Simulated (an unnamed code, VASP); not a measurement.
## Two plane-wave programs on HfSiO4

```
CELL_PARAMETERS angstrom
3.69056 0.00000 0.00000
0.00000 3.69056 0.00000
0.00000 0.00000 5.21924
ATOMIC_POSITIONS crystal
Hf 0.00000 0.00000 0.00000
Si 0.50000 0.50000 0.50000
O 0.50000 0.00000 0.25000
O 0.00000 0.50000 0.75000
O 0.50000 0.00000 0.75000
O 0.00000 0.50000 0.25000
```

Alike in both runs: task relaxation of cell and atoms; functional PBE; k mesh 6 × 6 × 4; occupations gaussian, width 0.1 eV; no spin polarisation.

```csv
,VASP,unnamed code
version,VASP 6.6.1,unnamed code
potentials or method,"VASP PAW PBE potentials, release 64 (Hf_pv, Si, O), cutoff 600 eV","scalar-relativistic, plane waves, PAW"
valence electrons in the cell,38,54
```

```tsv
	VASP	unnamed code	unnamed code less VASP
relaxed volume (Å³/atom)	9.61	9.68	+0.068
relaxed cell length with the largest relative difference (Å)	4.900	4.918	+0.0181
```

VASP's potentials hold 38 valence electrons a cell and the unnamed code's 54, so a difference there can come from the potentials and not from the codes.

Spin-orbit coupling is off throughout. Noted on VASP's run: the volume moved by over 15 %.

Run times:

|  | VASP | unnamed code |
| --- | --- | --- |
| wall time | not given | 41 s |
| run on | 1 core | 1 thread |
| processor | AMD EPYC 7R13 (Zen 3) | Intel Xeon at 2.7 GHz |
| launch command | `mpirun -np 1 vasp_std > vasp.out` | `dft run input.yaml --threads 1 --pin off --max-ram 2560MiB --backend cpu --events-out ev --progress --plain --runs-dir out` |

Each time is that of a single run on a host shared with other jobs, which can slow it. The unnamed code's time covers its whole relaxation, of 8 steps. The unnamed code was a development build.
